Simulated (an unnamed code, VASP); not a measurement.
Two plane-wave programs on SiRu

The input INCAR:

```
SYSTEM = SiRu
  PREC = Accurate
  ENCUT = 500
  EDIFF = 1E-6
  ISMEAR = -1
  SIGMA = 0.02
  LREAL = .FALSE.
  LASPH = .TRUE.
  NELM = 200
  ALGO = Normal
  ISIF = 2
  LWAVE = .FALSE.
  LCHARG = .FALSE.
  MAGMOM = 0 0 0 0 0 0 0 0 0 0 0 0 0 0 0 0 0 0 0 0 0 0 0 0
  LORBIT = 11
  LSORBIT = .TRUE.
  GGA_COMPAT = .FALSE.
  LORBMOM = .TRUE.
  LMAXMIX = 4
  GGA = PE
  NBANDS = 90
```

Contents of KPOINTS:

```
Automatic mesh
0
G
  6 6 6
  0 0 0
```

File POSCAR:

```
SiRu
1.0
    4.7048235956      0.0000000000      0.0000000000
    0.0000000000      4.7048235956      0.0000000000
    0.0000000000      0.0000000000      4.7048235956
Si Ru
4 4
Direct
    0.1624240174      0.3375759826      0.6624240174
    0.3375759826      0.6624240174      0.1624240174
    0.6624240174      0.1624240174      0.3375759826
    0.8375759826      0.8375759826      0.8375759826
    0.8705990389      0.6294009611      0.3705990389
    0.6294009611      0.3705990389      0.8705990389
    0.3705990389      0.8705990389      0.6294009611
    0.1294009611      0.1294009611      0.1294009611
```

Input for the unnamed code:

```yaml
crystal:
  lattice:
    - [4.7048235956, 0.0, 0.0]
    - [0.0, 4.7048235956, 0.0]
    - [0.0, 0.0, 4.7048235956]
  atoms:
    - { symbol: Si, position: [0.1624240174, 0.3375759826, 0.6624240174] }
    - { symbol: Si, position: [0.3375759826, 0.6624240174, 0.1624240174] }
    - { symbol: Si, position: [0.6624240174, 0.1624240174, 0.3375759826] }
    - { symbol: Si, position: [0.8375759826, 0.8375759826, 0.8375759826] }
    - { symbol: Ru, position: [0.8705990389, 0.6294009611, 0.3705990389] }
    - { symbol: Ru, position: [0.6294009611, 0.3705990389, 0.8705990389] }
    - { symbol: Ru, position: [0.3705990389, 0.8705990389, 0.6294009611] }
    - { symbol: Ru, position: [0.1294009611, 0.1294009611, 0.1294009611] }
kpoints:
  mp_grid: { grid: [6, 6, 6] }
  band_path:
    path:
      - [0.0, 0.0, 0.0]
      - [0.0, 0.5, 0.0]
      - [0.5, 0.5, 0.0]
      - [0.5, 0.5, 0.5]
      - [0.5, 0.0, 0.0]
      - [0.0, 0.0, 0.21875]
      - [0.0, 0.231771, 0.296875]
      - [0.0, 0.1666666667, 0.3333333333]
    npoints: 1
hamiltonian:
  xc: pbe
scf:
  occupations: { method: fermi_dirac, width: 0.02 }
  n_extra_bands: 12
magnetization:
  noncollinear: true
  spin_orbit: true
output:
  forces: true
  stress: true
  eigenvalues: true
  write_density: true
  write_potential: true
  elf: true
  volumetric_format: npy
```

Alike in both runs: task single point; functional PBE; k mesh 6 × 6 × 6; occupations fermi-dirac, width 0.02 eV; non-collinear spin, spin-orbit coupling.

```csv
,VASP,unnamed code
version,VASP 6.6.1,unnamed code
potentials or method,"VASP PAW PBE potentials, release 64 (Si, Ru_pv)","plane waves, PAW"
plane-wave cutoff (eV),500,420
valence electrons in the cell,72,80
```

|  | VASP | unnamed code | unnamed code less VASP |
| --- | --- | --- | --- |
| pressure (GPa) | 5.1 | 5.0 | -0.10 |
| rms of the force components (eV/Å) | 0.065 | 0.057 | -0.0072 |

Atom by atom the forces differ by 0.007 eV/Å (rms over components). VASP's potentials hold 72 valence electrons a cell and the unnamed code's 80, so a difference there can come from the potentials and not from the codes.

Time and hardware:

|  | unnamed code | VASP |
| --- | --- | --- |
| wall time | 38 s | not given |
| run on | 4 threads | 1 core |
| processor | Arm Neoverse V1 | virtual AMD Turin |
| launch command | `dft run input.yaml --threads 4 --pin off --max-ram 5529MiB --backend cpu --events-out ev --progress --plain --runs-dir out` | `mpirun -np 1 vasp_ncl > vasp.out` |

Each time is that of a single run on a shared host, so it is rough. A run may also have computed things that aren't shown. The unnamed code was a development build.
